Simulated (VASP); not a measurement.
# GaP in VASP: further runs, part 2 of 2

VASP 6.6.1. Earlier steps stand in the parts before.

## (3) Single point, PBE (uniaxial x strain -1.0%)

Contents of INCAR:

```
PREC = Accurate ; ENCUT = 500
EDIFF = 1E-6 ; ISMEAR = -1
SIGMA = 0.02 ; LREAL = F
LASPH = T ; NELM = 120
ALGO = Normal ; ISIF = 2
LWAVE = F ; LCHARG = T
GGA = PE ; LELF = T
LVHAR = T ; NBANDS = 16
GGA_COMPAT = F
```

Contents of KPOINTS:

```
regular mesh
0
Gamma
  8 8 8
```

Contents of POSCAR:

```
GaP
1.0
    0.0000000000      2.7253992887      2.7253992887
    2.6981452958      0.0000000000      2.7253992887
    2.6981452958      2.7253992887      0.0000000000
Ga P
1 1
Direct
    0.0000000000      0.0000000000      0.0000000000
    0.2500000000      0.2500000000      0.2500000000
```

Potentials or basis: VASP PAW PBE potentials, release 64 (Ga_d, P).

The run is started by

```
> cat potpaw_PBE.64/Ga_d/POTCAR potpaw_PBE.64/P/POTCAR > POTCAR
> mpirun -np 1 vasp_std > vasp.out
```

OUTCAR:

```text
PREC = Accurate
   ENCUT = 500
   EDIFF = 1E-6
   ISMEAR = -1
   LREAL = F
   LASPH = T
   NELM = 120
   ISIF = 2
   GGA = PE

 ion  position               nearest neighbor table
   1  0.000  0.000  0.000-   2 2.35   2 2.35   2 2.35   2 2.35
   2  0.250  0.250  0.250-   1 2.35   1 2.35   1 2.35   1 2.35

  LATTYP: Found a body centered tetragonal cell.
 ALAT       =     3.8542966370
 C/A-ratio  =     1.4000714267

  Lattice vectors:

 A1 = (  -2.6981452958,   0.0000000000,  -2.7253992887)
 A2 = (  -2.6981452958,   0.0000000000,   2.7253992887)
 A3 = (   2.6981452958,   2.7253992887,   0.0000000000)

Analysis of symmetry for initial positions (statically):
=====================================================================
 Subroutine PRICEL returns:
 Original cell was already a primitive cell.

 Routine SETGRP: Setting up the symmetry group for a
 body centered tetragonal supercell.

 Subroutine GETGRP returns: Found  8 space group operations
[... 160 lines left out ...]
  free energy    TOTEN  =        -9.10811622 eV

  energy without entropy =       -9.10811622  energy(sigma->0) =       -9.10811622

 E-fermi :   5.1502     XC(G=0):  -9.8783

 val. band max:        4.7910531391   @ k =   0.0000   0.0000   0.0000
 cond. band min:       6.3189920331   @ k =   0.0000   0.3750   0.3750
 fundamental gap:      1.5279388941
 Fermi energy:         5.1502164031

 k-point     1 :       0.0000    0.0000    0.0000
  band No.  band energies     occupation
      1      -9.8152      2.00000
      2      -9.8152      2.00000
      3      -9.8121      2.00000
      4      -9.7122      2.00000
      5      -9.7107      2.00000
      6      -7.8126      2.00000
[... 433 lines left out ...]
      3      -9.7897      2.00000
      4      -9.7126      2.00000
      5      -9.7079      2.00000
      6      -6.6093      2.00000
[... 8 lines left out ...]
     15      15.3364      0.00000
     16      16.0951      0.00000

 [... further k-points ...]

------------------------ aborting loop because EDIFF is reached ----------------------------------------

  FORCE on cell =-STRESS in cart. coord.  units (eV):
  Direction    XX          YY          ZZ          XY          YZ          ZX
  --------------------------------------------------------------------------------------
  -------------------------------------------------------------------------------------
  Total        0.9457239      0.7637315      0.7637315      0.0000000      0.0000000      0.0000000
  in kB       37.8023987     30.5278118     30.5278118      0.0000000      0.0000000      0.0000000
  external PRESSURE =      32.9526741 kB  Pullay stress =       0.0000000 kB

 VOLUME and BASIS-vectors are now :
 -----------------------------------------------------------------------------
  energy-cutoff  :      500.00
  volume of cell :       40.08
      direct lattice vectors                 reciprocal lattice vectors
     0.000000000  2.725399289  2.725399289    -0.185312481  0.183459357  0.183459357
     2.698145296  0.000000000  2.725399289     0.185312481 -0.183459357  0.183459357
     2.698145296  2.725399289  0.000000000     0.185312481  0.183459357 -0.183459357

 POSITION                                       TOTAL-FORCE (eV/Angst)
 -----------------------------------------------------------------------------------
      0.00000      0.00000      0.00000        -0.000000      0.000000     -0.000000
      1.34907      1.36270      1.36270         0.000000     -0.000000      0.000000
 -----------------------------------------------------------------------------------
    total drift:                                0.000001      0.000001      0.000001

  FREE ENERGIE OF THE ION-ELECTRON SYSTEM (eV)
  ---------------------------------------------------
  free  energy   TOTEN  =        -9.1081162250 eV

  energy  without entropy=       -9.1081162250  energy(sigma->0) =       -9.10811622
```

Run time: 13 s. Hardware: 1 thread of Intel Xeon 6975P-C (Granite Rapids), shared host; peak memory 0.17 GiB.

What came out:

```
Free energy            : -9.1081 eV
Pressure               : 3.3 GPa
Band gap on the k mesh : 1.53 eV, indirect (least direct gap 1.87 eV)
```

Levels at points of the mesh, in eV from the valence-band top:
| k point | band 6 | band 7 | band 8 | band 9 | band 10 | band 11 | band 12 | band 13 |
| --- | --- | --- | --- | --- | --- | --- | --- | --- |
| (0.00, 0.00, 0.00) | -12.60 | -0.06 | -0.06 | 0.00 | 1.87 | 3.84 | 3.86 | 3.86 |
| (0.50, 0.00, 0.00) | -10.50 | -6.72 | -1.21 | -1.13 | 1.66 | 4.64 | 4.72 | 8.27 |
| (0.50, 0.50, 0.00) | -9.61 | -6.86 | -2.73 | -2.73 | 1.62 | 1.81 | 10.62 | 10.63 |
| (0.00, 0.50, 0.50) | -9.56 | -6.79 | -2.80 | -2.80 | 1.55 | 1.71 | 10.63 | 10.63 |

Caveat: the cell differs from its parent crystal (uniaxial x strain -1.0%).

## (4) Single point, PBE (strain along [111] +5.0%)

Contents of INCAR:

```
SYSTEM = GaP
  ALGO = Normal
  EDIFF = 1E-6
  ENCUT = 500
  GGA = PE
  GGA_COMPAT = .FALSE.
  ISIF = 2
  ISMEAR = -1
  LASPH = .TRUE.
  LCHARG = .FALSE.
  LREAL = .FALSE.
  LWAVE = .FALSE.
  NBANDS = 16
  NELM = 120
  PREC = Accurate
  SIGMA = 0.02
```

Contents of KPOINTS:

```
k-points
0
G
  8 8 8
  0 0 0
```

Contents of POSCAR:

```
GaP
1.0
    0.0908466430      2.8162459316      2.8162459316
    2.8162459316      0.0908466430      2.8162459316
    2.8162459316      2.8162459316      0.0908466430
Ga P
1 1
Direct
    0.0015535349      0.0015535349      0.0015535349
    0.2484464651      0.2484464651      0.2484464651
```

The run is started by

```
> cat potpaw_PBE.64/Ga_d/POTCAR potpaw_PBE.64/P/POTCAR > POTCAR
> mpirun -np 1 vasp_std > vasp.out
```

Run time: 18 s. Hardware: 1 thread of Intel Xeon 6975P-C (Granite Rapids), shared host; peak memory 0.19 GiB.

Results (log left out):

- Free energy: -9.0953 eV
- Pressure: -1.3 GPa
- Largest force: 0.026 eV/Å
- Band gap on the k mesh: 1.21 eV, direct

Forces on the atoms (eV/Å):
```
Ga   0.015  0.015  0.015
P   -0.015 -0.015 -0.015
```

Stress tensor (GPa, compression positive):
```
-1.30 -2.11 -2.11
-2.11 -1.30 -2.11
-2.11 -2.11 -1.30
```

Levels at points of the mesh, in eV from the valence-band top:
| k point | band 5 | band 6 | band 7 | band 8 | band 9 | band 10 | band 11 | band 12 | band 13 | band 14 |
| --- | --- | --- | --- | --- | --- | --- | --- | --- | --- | --- |
| (0.00, 0.00, 0.00) | -14.50 | -12.24 | -0.33 | 0.00 | 0.00 | 1.21 | 3.54 | 3.99 | 3.99 | 8.52 |
| (0.50, 0.00, 0.00) | -14.49 | -10.26 | -6.45 | -1.30 | -1.15 | 1.25 | 4.43 | 4.70 | 8.00 | 10.38 |
| (0.50, 0.50, 0.00) | -14.49 | -9.50 | -6.63 | -2.79 | -2.44 | 1.46 | 1.94 | 9.86 | 10.00 | 10.88 |
| (0.50, 0.50, 0.50) | -14.50 | -10.54 | -6.52 | -0.93 | -0.93 | 1.87 | 4.83 | 4.83 | 8.19 | 10.29 |

Caveat: the cell differs from its parent crystal (strain along [111] +5.0%). A k mesh can miss the band edges.

## (5) The runs side by side

```tsv
cell	gap on the mesh (eV)	pressure (GPa)
a = 3.852, b = 3.852, c = 3.816 Å, angles 60.3, 60.3, 59.4°, 2 atoms	1.53	3.4
a = 3.854, b = 3.835, c = 3.835 Å, angles 60.3, 59.8, 59.8°, 2 atoms	1.53	3.3
a = 3.984 Å, angles 57.9°, 2 atoms	1.21	-1.3
```

Alike in all rows: task single point; level PBE; potentials or basis VASP PAW PBE potentials, release 64 (Ga_d, P); no spin polarisation; k mesh 8 × 8 × 8; cutoff (eV) 500; smearing fermi-dirac 0.02 eV.

Absolute energies hang on the potentials; compare differences alone.
